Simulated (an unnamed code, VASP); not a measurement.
**Al3BN2: VASP beside the unnamed code**

The input INCAR:

```
PREC     = Accurate       # precision mode
ENCUT    = 600            # plane-wave cutoff, eV
EDIFF    = 1E-7           # SCF threshold, eV
ISMEAR   = 0              # smearing method
SIGMA    = 0.1            # smearing width, eV
LREAL    = False          # projectors in reciprocal space
LASPH    = True           # aspherical terms in the spheres
NELM     = 60             # most SCF steps
ALGO     = Normal         # electronic algorithm
ISIF     = 3              # what is computed and relaxed
LWAVE    = False          # write WAVECAR
LCHARG   = False          # write CHGCAR
GGA      = PE             # functional
IBRION   = 2              # ionic algorithm
NSW      = 90             # ionic steps
EDIFFG   = -0.04          # ionic threshold
```

KPOINTS

```
regular mesh
0
Gamma
  4 4 4
```

File POSCAR:

```
Al3BN2
1.0
    2.5880866138     -4.5528914212      0.0000000000
    2.5880866138      4.5528914212      0.0000000000
   -0.5201266242      0.0000000000      5.2603045738
Al B N
6 2 4
Direct
    0.3951226933      0.3951226933      0.7298311491
    0.6048773067      0.6048773067      0.2701688509
    0.6043078735      0.0043296339      0.7529816275
    0.3956921265      0.9956703661      0.2470183725
    0.0043296339      0.6043078735      0.7529816275
    0.9956703661      0.3956921265      0.2470183725
    0.9750160599      0.9750160599      0.6512493826
    0.0249839401      0.0249839401      0.3487506174
    0.6665959633      0.3334040367      0.5000000000
    0.6599418890      0.3400581110      0.0000000000
    0.3400581110      0.6599418890      0.0000000000
    0.3334040367      0.6665959633      0.5000000000
```

Input for the unnamed code:

```yaml
crystal:
  lattice:
    - [2.5880866138, -4.5528914212, 0.0]
    - [2.5880866138, 4.5528914212, 0.0]
    - [-0.5201266242, 0.0, 5.2603045738]
  atoms:
    - { symbol: Al, position: [0.3951226933, 0.3951226933, 0.7298311491] }
    - { symbol: Al, position: [0.6048773067, 0.6048773067, 0.2701688509] }
    - { symbol: Al, position: [0.6043078735, 0.0043296339, 0.7529816275] }
    - { symbol: Al, position: [0.3956921265, 0.9956703661, 0.2470183725] }
    - { symbol: Al, position: [0.0043296339, 0.6043078735, 0.7529816275] }
    - { symbol: Al, position: [0.9956703661, 0.3956921265, 0.2470183725] }
    - { symbol: B, position: [0.9750160599, 0.9750160599, 0.6512493826] }
    - { symbol: B, position: [0.0249839401, 0.0249839401, 0.3487506174] }
    - { symbol: "N", position: [0.6665959633, 0.3334040367, 0.5] }
    - { symbol: "N", position: [0.659941889, 0.340058111, 0.0] }
    - { symbol: "N", position: [0.340058111, 0.659941889, 0.0] }
    - { symbol: "N", position: [0.3334040367, 0.6665959633, 0.5] }
basis:
  ecutwfc: 420
kpoints:
  mp_grid: { grid: [4, 4, 4] }
hamiltonian:
  xc: pbe
scf:
  occupations: { method: gaussian, width: 0.1 }
  lower_state_search: "off"
output:
  forces: true
  stress: true
  eigenvalues: true
relax:
  adjacent_minimum: "off"
  f_tol: 0.04
  max_steps: 70
  cell: { stress_tol: 0.4 }
```

Change from the starting cell: the structure that the rattled cell fell into.

Alike in both runs: task relaxation of cell and atoms; functional PBE; k mesh 4 × 4 × 4; occupations gaussian, width 0.1 eV; no spin polarisation.

|  | VASP | unnamed code |
| --- | --- | --- |
| version | VASP 6.6.1 | unnamed code |
| potentials or method | VASP PAW PBE potentials, release 64 (Al, B, N) | scalar-relativistic, plane waves, PAW |
| plane-wave cutoff (eV) | 600 | 420 |
| valence electrons in the cell | 44 | 44 |

```tsv
	VASP	unnamed code	unnamed code less VASP
gap on the k mesh at the Fermi level, each at its own relaxed structure (eV)	none	none	-
relaxed volume (Å³/atom)	10.37	10.38	+0.004
relaxed length of the cell vector where the two differ most in proportion (Å)	5.249	5.251	+0.0013
```

A gap of «none» marks a metal or a gap that the smearing closes.

Time and hardware:

|  | VASP | unnamed code |
| --- | --- | --- |
| wall time | not given | 59 s |
| run on | 1 core | 1 thread |
| processor | Intel Xeon Platinum 8488C (Sapphire Rapids) | Intel Xeon at 2.7 GHz |
| launch command | `mpirun -np 1 vasp_std > vasp.out` | `dft run input.yaml --threads 1 --pin off --max-ram 2560MiB --backend cpu --events-out ev --progress --plain --runs-dir out` |

Each time is that of a single run on a shared host, so it is rough. The unnamed code's time covers its whole relaxation, of 7 steps. The unnamed code was a development build.
